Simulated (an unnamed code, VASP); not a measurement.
## Two plane-wave programs on MgO

File INCAR:

```
PREC = Accurate ; ENCUT = 840
EDIFF = 1E-6 ; ISMEAR = 0
SIGMA = 0.05 ; LREAL = F
LASPH = T ; NELM = 120
ALGO = Normal ; ISIF = 2
LWAVE = F ; LCHARG = F
NBANDS = 60 ; GGA_COMPAT = F
```

KPOINTS

```
regular mesh
0
Gamma
  9 9 2
```

Contents of POSCAR:

```
MgO
1.0
    2.1351500000     -2.1351500000      0.0000000000
    2.1351500000      0.0000000000     -2.1351500000
    8.8292751346      8.8292751346      8.8292751346
Mg O
6 6
Direct
    0.6666666667      0.6666666667      0.0403043656
    0.0000000000      0.0000000000      0.8463916784
    0.3333333333      0.3333333333      0.2015218282
    0.6666666667      0.6666666667      0.5239567533
    0.0000000000      0.0000000000      0.3627392907
    0.3333333333      0.3333333333      0.6851742158
    0.6666666667      0.6666666667      0.2821305595
    0.0000000000      0.0000000000      0.1209130969
    0.3333333333      0.3333333333      0.4433480220
    0.6666666667      0.6666666667      0.7657829471
    1.0000000000      1.0000000000      0.6045654846
    0.3333333333      0.3333333333      0.9270004096
```

Input for the unnamed code:

```yaml
crystal:
  lattice:
    - [2.13515, -2.13515, 0.0]
    - [2.13515, 0.0, -2.13515]
    - [8.8292751346, 8.8292751346, 8.8292751346]
  atoms:
    - { symbol: Mg, position: [0.6666666667, 0.6666666667, 0.0403043656] }
    - { symbol: Mg, position: [0.0, 0.0, 0.8463916784] }
    - { symbol: Mg, position: [0.3333333333, 0.3333333333, 0.2015218282] }
    - { symbol: Mg, position: [0.6666666667, 0.6666666667, 0.5239567533] }
    - { symbol: Mg, position: [0.0, 0.0, 0.3627392907] }
    - { symbol: Mg, position: [0.3333333333, 0.3333333333, 0.6851742158] }
    - { symbol: O, position: [0.6666666667, 0.6666666667, 0.2821305595] }
    - { symbol: O, position: [0.0, 0.0, 0.1209130969] }
    - { symbol: O, position: [0.3333333333, 0.3333333333, 0.443348022] }
    - { symbol: O, position: [0.6666666667, 0.6666666667, 0.7657829471] }
    - { symbol: O, position: [1.0, 1.0, 0.6045654846] }
    - { symbol: O, position: [0.3333333333, 0.3333333333, 0.9270004096] }
basis:
  ecutwfc: 420
kpoints:
  mp_grid: { grid: [9, 9, 2] }
hamiltonian:
  xc: lda
scf:
  occupations: { method: gaussian, width: 0.05 }
output:
  forces: true
  stress: true
  eigenvalues: true
```

Alike in both runs: task single point; functional LDA; k mesh 9 × 9 × 2; occupations gaussian, width 0.05 eV; no spin polarisation.

|  | VASP | unnamed code |
| --- | --- | --- |
| version | VASP 6.6.1 | unnamed code |
| potentials or method | VASP PAW LDA potentials, release 64 (Mg_sv, O) | scalar-relativistic, plane waves, PAW |
| plane-wave cutoff (eV) | 840 | 420 |
| valence electrons in the cell | 96 | 96 |

VASP gave:

```
gap on the k mesh at the Fermi level (eV)                     : 1.77
least direct gap on the mesh (eV)                             : 1.77
pressure (GPa)                                                : -13.2
traceless stress, the component that is largest in VASP (GPa) : -3.26
rms of the force components (eV/Å)                            : 0.638
```

Question: Which values does the unnamed code return?

Answer: gap on the k mesh at the Fermi level (eV): 1.76; least direct gap on the mesh (eV): 1.76; pressure (GPa): -13.6; traceless stress, the component that is largest in VASP (GPa): -3.26; rms of the force components (eV/Å): 0.632.

LDA's correlation is that of Perdew and Zunger in VASP and of Perdew and Wang (1992) in the unnamed code. Atom by atom the forces differ by 0.007 eV/Å (rms over components).

Run times:

|  | unnamed code | VASP |
| --- | --- | --- |
| wall time | 7.1 s | not given |
| run on | 2 threads | 1 core |
| processor | Arm Neoverse V2 | Intel Xeon Platinum 8375C (Ice Lake) |
| launch command | `dft run input.yaml --threads 2 --pin off --max-ram 5120MiB --backend cpu --events-out ev --progress --plain --runs-dir out` | `mpirun -np 1 vasp_std > vasp.out` |

Each time is that of a single run on a host shared with other jobs, which can slow it. A time includes anything else that the run computed. The unnamed code was a development build.
